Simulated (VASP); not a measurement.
A run of VASP 6.6.1 is set up as follows.

The input INCAR:

```
PREC     = Accurate       # precision mode
ENCUT    = 600            # plane-wave cutoff, eV
EDIFF    = 1E-7           # SCF threshold, eV
ISMEAR   = 1              # smearing method
SIGMA    = 0.05           # smearing width, eV
LREAL    = False          # projectors in reciprocal space
LASPH    = True           # aspherical terms in the spheres
NELM     = 120            # most SCF steps
ALGO     = Normal         # electronic algorithm
ISIF     = 3              # what is computed and relaxed
LWAVE    = False          # write WAVECAR
LCHARG   = False          # write CHGCAR
IBRION   = 2              # ionic algorithm
NSW      = 80             # ionic steps
EDIFFG   = -0.03          # ionic threshold
PSTRESS  = 600.0        
GGA_COMPAT= False        
NELMIN   = 4
```

Contents of KPOINTS:

```
Automatic mesh
0
Gamma
  4 4 4
```

The input POSCAR:

```
HfMg3
1.0
    4.4400000000      0.0000000000      0.0000000000
    0.0000000000      4.4400000000      0.0000000000
    0.0000000000      0.0000000000      4.4400000000
Hf Mg
1 3
Direct
    0.0000000000      0.0000000000      0.0000000000
    0.0000000000      0.5000000000      0.5000000000
    0.5000000000      0.0000000000      0.5000000000
    0.5000000000      0.5000000000      0.0000000000
```

Potentials or basis: VASP PAW LDA potentials, release 64 (Hf_pv, Mg).

Run with:

```bash
$ cat potpaw_LDA.64/Hf_pv/POTCAR potpaw_LDA.64/Mg/POTCAR > POTCAR
$ mpirun -np 1 vasp_std > vasp.out
```

Task: Predict the relaxed cell.

Result: a = 3.768 Å, b = 3.768 Å, c = 3.768 Å, α = 90.00°, β = 90.00°, γ = 90.00°.

Task: Predict the band gap on the k mesh.

Result: Zero (bands 8 and 9 overlap by 2.04 eV).

Task: What does it give for the space group after relaxing (to 0.1 Å)?

Result: Pm-3m (No. 221).

Final structure:
```xyz
4
Lattice="3.7679 0.0000 0.0000 0.0000 3.7679 0.0000 0.0000 0.0000 3.7679" Properties=species:S:1:pos:R:3 pbc="T T T"
Hf    0.0000    3.7679    0.0000
Mg    3.7679    1.8839    1.8839
Mg    1.8839    0.0000    1.8839
Mg    1.8839    1.8839    3.7679
```

Caveat: the cell is relaxed towards a set pressure, so the run minimises the enthalpy, not the energy; spin-orbit coupling is left out, which moves the levels of the heavy elements.

Time and hardware: the LDA cell relaxation behind this (4 atoms in its input) took 2.9 min on one MPI rank of Intel Xeon 8481C. The host was shared, so the time is rough.
